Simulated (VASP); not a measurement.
# C (P2_1/m) in VASP: notebook

The runs below take C through single point, with PBEsol+D3(BJ).

All numbers are computed with VASP 6.6.1; they aren't measurements. Logs are shortened: lines on timing, memory, paths and dates and some standing lists are left out, and cuts for length are marked.

## Step 1: The cell of the first run

It takes space group P2_1/m (No. 11, monoclinic). The conventional cell has a = 2.147 Å, b = 7.041 Å, c = 2.486 Å, α = 90.00°, β = 106.54°, γ = 90.00°. Within 1.7 Å of C (site symmetry m) lie 3 C at 1.24 to 1.61 Å. Within 1.7 Å of C (site symmetry m) lie 3 C at 1.24 to 1.61 Å.

## Step 2: Single point, PBEsol+D3(BJ) (engineering shear strain xy -0.3000, normal strain along z +0.0700)

Input file INCAR:

```
PREC = Accurate
ENCUT = 520
EDIFF = 1E-6
ISMEAR = 0
SIGMA = 0.15
LREAL = False
LASPH = True
NELM = 100
ALGO = Normal
ISIF = 2
LWAVE = False
LCHARG = False
GGA = PS
IVDW = 12
NBANDS = 16
```

Input file KPOINTS:

```
Automatic mesh
0
Gamma
  18 18 6
```

Input file POSCAR:

```
C
1.0
    2.4580081300     -0.3687012195      0.0000000000
   -1.5483086875      2.3130480930      0.0000000000
    0.0000000000      0.0000000000      7.0406607059
C
4
Direct
    0.0000000000      0.0000000000      0.0025000000
    0.0000000000      0.0000000000      0.5025000000
    0.3333333333      0.6666666667      0.0025000000
    0.6666666667      0.3333333333      0.5025000000
```

Potentials or basis: VASP PAW PBE potentials, release 64 (C).

On the command line:

```bash
$ cat potpaw_PBE.64/C/POTCAR > POTCAR
$ mpirun -np 1 vasp_std > vasp.out
```

OUTCAR:

```text
PREC = Accurate
   ENCUT = 520
   EDIFF = 1E-6
   ISMEAR = 0
   LREAL = False
   LASPH = True
   NELM = 100
   ISIF = 2
   GGA = PS
   IVDW = 12
 IVDW          = 12

 ion  position               nearest neighbor table
   1  0.000  0.000  0.002-   3 1.24   3 1.44   3 1.61
   2  0.000  0.000  0.502-   4 1.24   4 1.44   4 1.61
   3  0.333  0.667  0.002-   1 1.24   1 1.44   1 1.61
   4  0.667  0.333  0.502-   2 1.24   2 1.44   2 1.61

  LATTYP: Found a simple monoclinic cell.
 ALAT       =     2.1466340723
 B/A-ratio  =     3.2798606884
 C/A-ratio  =     1.1578624105
 COS(beta)  =    -0.2847292703

  Lattice vectors:

 A1 = (   0.9096994425,   1.9443468735,   0.0000000000)
 A2 = (   0.0000000000,   0.0000000000,  -7.0406607059)
 A3 = (  -2.4580081300,   0.3687012195,   0.0000000000)

Analysis of symmetry for initial positions (statically):
=====================================================================
 Subroutine PRICEL returns:
 Original cell was already a primitive cell.

 Routine SETGRP: Setting up the symmetry group for a
 simple monoclinic supercell.

 Subroutine GETGRP returns: Found  4 space group operations
 (whereof  1 operations were pure point group operations)
 out of a pool of  4 trial point group operations.

The static configuration has the point symmetry C_1 .
 The point group associated with its full space group is C_2h.

Analysis of symmetry for dynamics (positions and initial velocities):
=====================================================================
 Subroutine PRICEL returns:
 Original cell was already a primitive cell.

 Routine SETGRP: Setting up the symmetry group for a
 simple monoclinic supercell.

 Subroutine GETGRP returns: Found  4 space group operations
 (whereof  1 operations were pure point group operations)
 out of a pool of  4 trial point group operations.

The dynamic configuration has the point symmetry C_1 .
 The point group associated with its full space group is C_2h.

 Subroutine INISYM returns: Found  4 space group operations
 (whereof  1 operations are pure point group operations),
 and found     1 'primitive' translations

----------------------------------------------------------------------------------------

                                     Primitive cell

  volume of cell :      36.0104

  direct lattice vectors                    reciprocal lattice vectors
     2.458008130 -0.368701220  0.000000000     0.452241731  0.302721679  0.000000000
    -1.548308688  2.313048093  0.000000000     0.072087597  0.480583977  0.000000000
     0.000000000  0.000000000  7.040660706     0.000000000  0.000000000  0.142032125

  length of vectors
     2.485506901  2.783424379  7.040660706     0.544208598  0.485960472  0.142032125

  position of ions in fractional coordinates (direct lattice)
     0.000000000  0.000000000  0.002500000
     0.000000000  0.000000000  0.502500000
     0.333333333  0.666666667  0.002500000
     0.666666667  0.333333333  0.502500000

  ion indices of the primitive-cell ions
   primitive index   ion index
                 1           1
                 2           2
                 3           3
                 4           4

----------------------------------------------------------------------------------------

 KPOINTS: Automatic mesh

Automatic generation of k-mesh.
 Grid dimensions read from file:
 generate k-points for:   18   18    6

 Generating k-lattice:

  Cartesian coordinates                     Fractional coordinates (reciprocal lattice)
     0.025124541  0.016817871  0.000000000     0.055555556  0.000000000  0.000000000
     0.004004866  0.026699110  0.000000000    -0.000000000  0.055555556  0.000000000
     0.000000000  0.000000000  0.023672021     0.000000000  0.000000000  0.166666667

  Length of vectors
     0.030233811  0.026997804  0.023672021

  Shift w.r.t. Gamma in fractional coordinates (k-lattice)
     0.000000000  0.000000000  0.000000000

 Subroutine IBZKPT returns following result:
 ===========================================

 Found    656 irreducible k-points:

 Following reciprocal coordinates:
            Coordinates               Weight
  0.000000  0.000000  0.000000      1.000000
  0.055556 -0.000000  0.000000      2.000000
  0.111111 -0.000000  0.000000      2.000000
  0.166667  0.000000  0.000000      2.000000
  0.222222 -0.000000  0.000000      2.000000
  0.277778 -0.000000  0.000000      2.000000
[... 16 lines left out ...]
 -0.333333  0.055556  0.000000      2.000000
 -0.277778  0.055556  0.000000      2.000000
 [... further k-points ...]
   k-points           NKPTS =    656   k-points in BZ     NKDIM =    656   number of bands    NBANDS=     16
   number of dos      NEDOS =    301   number of ions     NIONS =      4
   total plane-waves  NPLWV =  23328
   dimension x,y,z NGX =    18 NGY =   24 NGZ =   54
   dimension x,y,z NGXF=    36 NGYF=   48 NGZF=  108
   ions per type =               4
   NGX,Y,Z   is equivalent  to a cutoff of  12.04, 14.33, 12.75 a.u.
   NGXF,Y,Z  is equivalent  to a cutoff of  24.08, 28.67, 25.50 a.u.
 SYSTEM =  unknown system
   PREC   = accura    normal or accurate (medium, high low for compatibility)
   ISTART =      0    job   : 0-new  1-cont  2-samecut
   ICHARG =      2    charge: 1-file 2-atom 10-const
   ISPIN  =      1    spin polarized calculation?
   LNONCOLLINEAR =      F non collinear calculations
   LSORBIT =      F    spin-orbit coupling
   LASPH  =      T    aspherical Exc in radial PAW
   ENCUT  =  520.0 eV  38.22 Ry    6.18 a.u.   4.62  5.18 13.09*2*pi/ulx,y,z
   NELM   =    100;   NELMIN=  2; NELMDL= -5     # of ELM steps
   EDIFF  = 0.1E-05   stopping-criterion for ELM
   LREAL  =      F    real-space projection
   EDIFFG = 0.1E-04   stopping-criterion for IOM
   NSW    =      0    number of steps for IOM
   IBRION =     -1    ionic relax: 0-MD 1-quasi-New 2-CG
   NFREE  =      0    steps in history (QN), initial steepest desc. (CG)
   ISIF   =      2    stress and relaxation
   ISYM   =      2    0-nonsym 1-usesym 2-fastsym
   POTIM  = 0.5000    time-step for ionic-motion
   TEBEG  =    0.0;   TEEND  =   0.0 temperature during run
   PSTRESS=    0.0 pullay stress
   NELECT =      16.0000    total number of electrons
   NUPDOWN=      -1.0000    fix difference up-down
   EMIN   =  10.00;   EMAX   =-10.00  energy-range for DOS
   EFERMI =   0.00;   METHOD = LEGACY
   ISMEAR =     0;   SIGMA  =   0.15  broadening in eV -4-tet -1-fermi 0-gaus
   EFERMI_NEDOS =   21; number of points for ismear=-14 and -15
   IALGO  =     38    algorithm
   IMIX   =      4    mixing-type and parameters
     AMIX     =   0.40;   BMIX     =  1.00
     AMIX_MAG =   1.60;   BMIX_MAG =  1.00
  volume/ion in A,a.u.               =       9.00        60.75
  Fermi-wavevector in a.u.,A,eV,Ry     =   1.249220  2.360684 21.232588  1.560551
  Thomas-Fermi vector in A             =   2.383271
   LORBIT       =      0    0 simple, 1 ext, 2 COOP (PROOUT), +10 PAW based schemes
   GGA     = PS    functional components
   LHFCALC =     F    Hartree Fock is set to
   AEXX    =    0.0000 exact exchange contribution
   IVDW    =    12    specifies the selected vdW correction
   LEPSILON=     F    determine dielectric tensor
   LRPA    =     F    only Hartree local field effects (RPA)
 non-spin polarized calculation
 Gauss-broadening in eV      SIGMA  =   0.15
  energy-cutoff  :      520.00
  volume of cell :       36.01
 maximum number of plane-waves:       994
   NGX =  9   NGY = 11   NGZ = 27

 number of electron      16.0000000 magnetization

 Free energy of the ion-electron system (eV)
  ---------------------------------------------------
  ext. energy  EPLUGINS =         0.00000000
  ---------------------------------------------------
  free energy    TOTEN  =       -33.82805565 eV

  energy without entropy =      -33.82735588  energy(sigma->0) =      -33.82770577

 E-fermi :   5.1200     XC(G=0): -10.2762

 val. band max:        5.0639748641   @ k =   0.4444   0.1111   0.0000
 cond. band min:       5.2309454893   @ k =   0.3889   0.1667   0.1667
 fundamental gap:      0.1669706252
 Fermi energy:         5.1200084316

 k-point     1 :       0.0000    0.0000    0.0000
  band No.  band energies     occupation
      1     -15.6153      2.00000
      2     -15.4171      2.00000
      3      -4.2764      2.00000
      4      -2.7581      2.00000
      5       0.1772      2.00000
      6       0.2265      2.00000
[... 8 lines left out ...]
     15      15.5151      0.00000
     16      15.7313      0.00000

 k-point     2 :       0.0556   -0.0000    0.0000
  band No.  band energies     occupation
      1     -15.5200      2.00000
      2     -15.3233      2.00000
      3      -4.1546      2.00000
      4      -2.6423      2.00000
      5       0.0283      2.00000
      6       0.0742      2.00000
[... 8 lines left out ...]
     15      15.2287      0.00000
     16      15.6058      0.00000

 k-point     3 :       0.1111   -0.0000    0.0000
  band No.  band energies     occupation
      1     -15.2353      2.00000
      2     -15.0429      2.00000
      3      -3.7901      2.00000
      4      -2.2966      2.00000
      5      -0.4005      2.00000
      6      -0.3611      2.00000
[... 8 lines left out ...]
     15      14.5578      0.00000
     16      15.3204      0.00000

 k-point     4 :       0.1667    0.0000    0.0000
  band No.  band energies     occupation
      1     -14.7641      2.00000
      2     -14.5792      2.00000
      3      -3.1864      2.00000
      4      -1.7251      2.00000
      5      -1.0513      2.00000
      6      -1.0133      2.00000
[... 8 lines left out ...]
     15      14.8579      0.00000
     16      15.2713      0.00000
[... 324 lines left out ...]
 k-point    22 :      -0.3889    0.0556    0.0000
  band No.  band energies     occupation
      1     -11.8939      2.00000
      2     -11.7594      2.00000
      3      -4.0622      2.00000
      4      -4.0286      2.00000
      5      -3.5883      2.00000
      6      -3.5670      2.00000
[... 8 lines left out ...]
     15      19.2793      0.00000
     16      20.2032      0.00000

 k-point    23 :      -0.3333    0.0556    0.0000
  band No.  band energies     occupation
      1     -12.9088      2.00000
      2     -12.7556      2.00000
      3      -3.4856      2.00000
      4      -3.4314      2.00000
      5      -2.2344      2.00000
      6      -2.2017      2.00000
[... 8 lines left out ...]
     15      18.8909      0.00000
     16      19.1678      0.00000

 k-point    24 :      -0.2778    0.0556    0.0000
  band No.  band energies     occupation
      1     -13.7839      2.00000
      2     -13.6159      2.00000
      3      -2.9037      2.00000
      4      -2.8507      2.00000
      5      -1.9236      2.00000
      6      -0.7651      2.00000
[... 8 lines left out ...]
     15      17.2341      0.00000
     16      17.3563      0.00000

 [... further k-points ...]

------------------------ aborting loop because EDIFF is reached ----------------------------------------

 Edisp (eV)   -0.35142

 E8    (eV) :    -0.1707

  FORCE on cell =-STRESS in cart. coord.  units (eV):
  Direction    XX          YY          ZZ          XY          YZ          ZX
  --------------------------------------------------------------------------------------
  -------------------------------------------------------------------------------------
  Total      12.21108    10.97828    -0.34406    30.74245     0.00000     0.00000
  in kB     543.29698   488.44707   -15.30812  1367.79670     0.00000     0.00000
  external pressure =      338.81 kB  Pullay stress =        0.00 kB

 VOLUME and BASIS-vectors are now :
 -----------------------------------------------------------------------------
  energy-cutoff  :      520.00
  volume of cell :       36.01
      direct lattice vectors                 reciprocal lattice vectors
     2.458008130 -0.368701220  0.000000000     0.452241731  0.302721679  0.000000000
    -1.548308688  2.313048093  0.000000000     0.072087597  0.480583977  0.000000000
     0.000000000  0.000000000  7.040660706     0.000000000  0.000000000  0.142032125

 POSITION                                       TOTAL-FORCE (eV/Angst)
 -----------------------------------------------------------------------------------
      0.00000      0.00000      0.01760         5.074460      2.578504      0.000000
      0.00000      0.00000      3.53793        -5.074460     -2.578504      0.000000
     -0.21287      1.41913      0.01760        -5.092982     -2.586811      0.000000
      1.12257      0.52522      3.53793         5.092982      2.586811      0.000000
 -----------------------------------------------------------------------------------
    total drift:                                0.000000     -0.000000     -0.000019

  FREE ENERGIE OF THE ION-ELECTRON SYSTEM (eV)
  ---------------------------------------------------
  free  energy   TOTEN  =       -34.1794806055 eV

  energy  without entropy=      -34.1787808368  energy(sigma->0) =      -34.17913072
```

It took 9.9 min on 1 thread of Intel Xeon 8259CL, shared host; peak memory 0.38 GiB.

What came out:

```yaml
Free_energy: -34.1795 eV
Pressure: 33.9 GPa
Largest_force: 5.712 eV/Å
Dispersion_energy_per_atom: -0.088 eV
```

Forces in eV/Å, atoms in the order of the input:
```
C    5.074  2.579  0.000
C   -5.074 -2.579  0.000
C   -5.093 -2.587  0.000
C    5.093  2.587  0.000
```

Caveat: the cell differs from its parent crystal (engineering shear strain xy -0.3000, normal strain along z +0.0700); the stress differs along the axes, from -2 to 54 GPa; the PAW data sets were made with another functional, which shifts forces and pressure a little.

## Step 3: Single point, PBEsol+D3(BJ) (engineering shear strain xy -0.3000, normal strain along z +0.0175)

Input file INCAR:

```
SYSTEM = C
PREC = Accurate
ENCUT = 520
EDIFF = 1E-7
ISMEAR = 0
SIGMA = 0.15
LREAL = .FALSE.
LASPH = .TRUE.
NELM = 100
ALGO = Normal
ISIF = 2
LWAVE = .FALSE.
LCHARG = .FALSE.
GGA = PS
IVDW = 12
NBANDS = 16
```

Input file KPOINTS:

```
Automatic mesh
0
G
  18 18 6
  0 0 0
```

Input file POSCAR:

```
C
1.0
    2.4580081303     -0.3687012195      0.0000000000
   -1.5483086877      2.3130480933      0.0000000000
    0.0000000000      0.0000000000      6.6952077322
C
4
Direct
    0.0000000000      0.0000000000      0.0025000000
    0.0000000000      0.0000000000      0.5025000000
    0.3333333333      0.6666666667      0.0025000000
    0.6666666667      0.3333333333      0.5025000000
```

Potentials or basis: VASP PAW PBE potentials, release 64 (C).

On the command line:

```bash
$ cat potpaw_PBE.64/C/POTCAR > POTCAR
$ mpirun -np 1 vasp_std > vasp.out
```

Run time: 2.6 min. Hardware: 1 thread of Intel Xeon 6975P-C (Granite Rapids), shared host; peak memory 0.37 GiB.

Results (log left out):

```yaml
Free_energy: -34.1911 eV
Pressure: 35.9 GPa
Largest_force: 5.725 eV/Å
Dispersion_energy_per_atom: -0.093 eV
```

Forces in eV/Å, atoms in the order of the input:
```
C    5.071  2.579  0.000
C   -5.071 -2.579  0.000
C   -5.104 -2.594  0.000
C    5.104  2.594  0.000
```

Stress tensor (GPa, compression positive):
```
 57.07 143.87   0.00
143.87  51.33   0.00
  0.00   0.00  -0.68
```

Caveat: the cell differs from its parent crystal (engineering shear strain xy -0.3000, normal strain along z +0.0175); the stress differs along the axes, from -1 to 57 GPa; the PAW data sets were made with another functional, which shifts forces and pressure a little.

(Part 1 of 2 ends here.)
